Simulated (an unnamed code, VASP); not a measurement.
## SnSe: VASP beside the unnamed code

Contents of POSCAR:

```
SnSe
1.0
    4.2853274191      0.0000000000      0.0000000000
    0.0000000000      4.2853274191      0.0000000000
    0.0000000000      0.0000000000     10.9906921300
Sn Se
2 2
Direct
    0.5000000000      0.0000000000      0.3756410880
    0.0000000000      0.5000000000      0.6311828680
    0.5000000000      0.0000000000      0.6160394900
    0.0000000000      0.5000000000      0.3839605100
```

INCAR.step1

```
PREC = Accurate
ENCUT = 520
ISMEAR = 0
SIGMA = 0.05
LREAL = False
LASPH = True
NELM = 80
NBANDS = 28
GGA = PE
ALGO = Normal
EDIFF = 1E-4
LWAVE = True
LCHARG = False
```

File INCAR.step2:

```
PREC = Accurate
ENCUT = 520
EDIFF = 1E-7
ISMEAR = 0
SIGMA = 0.05
LREAL = False
LASPH = True
NELM = 80
ALGO = Normal
ISIF = 2
LWAVE = False
LCHARG = False
METAGGA = R2SCAN
LMIXTAU = True
NBANDS = 28
ISTART = 1
```

File KPOINTS:

```
Automatic mesh
0
Gamma
  6 6 4
```

Input for the unnamed code:

```yaml
crystal:
  lattice:
    - [4.2853274191, 0.0, 0.0]
    - [0.0, 4.2853274191, 0.0]
    - [0.0, 0.0, 10.99069213]
  atoms:
    - { symbol: Sn, position: [0.5, 0.0, 0.375641088] }
    - { symbol: Sn, position: [0.0, 0.5, 0.631182868] }
    - { symbol: Se, position: [0.5, 0.0, 0.61603949] }
    - { symbol: Se, position: [0.0, 0.5, 0.38396051] }
basis:
  ecutwfc: 500
kpoints:
  mp_grid: { grid: [6, 6, 4] }
hamiltonian:
  xc: r2scan
scf:
  occupations: { method: gaussian, width: 0.05 }
output:
  forces: true
  stress: true
  eigenvalues: true
```

Change from the starting cell: all Sn atoms moved +0.037 Å, as atom 1 towards its neighbour atom 3 (Se) at 2.680 Å.

Alike in both runs: task single point; functional r2SCAN; k mesh 6 × 6 × 4; occupations gaussian, width 0.05 eV; no spin polarisation.

|  | VASP | unnamed code |
| --- | --- | --- |
| version | VASP 6.6.1 | unnamed code |
| potentials or method | VASP PAW PBE potentials, release 64 (Sn_d, Se) | scalar-relativistic, plane waves, PAW |
| plane-wave cutoff (eV) | 520 | 500 |
| valence electrons in the cell | 40 | 60 |

```csv
,VASP,unnamed code,unnamed code less VASP
gap on the k mesh at the Fermi level (eV),1.76,1.76,+0.006
least direct gap on the mesh (eV),1.76,1.76,+0.006
rms of the force components (eV/Å),0.157,0.155,-0.0014
```

VASP's potentials were made for PBE, not for r2SCAN. Atom by atom the forces differ by 0.008 eV/Å (rms over components). VASP's potentials hold 40 valence electrons a cell and the unnamed code's 60, so a difference there can come from the potentials and not from the codes.

How long it took:

- unnamed code: 9.5 s of wall time on 1 thread of an AMD EPYC 9R45 (Zen 5), started by `dft run input.yaml --threads 1 --pin off --max-ram 2560MiB --backend cpu --events-out ev --progress --plain --runs-dir out`.

Each time is that of a single run on a host shared with other jobs, which can slow it. A run may also have computed things that aren't shown. The unnamed code was a development build.
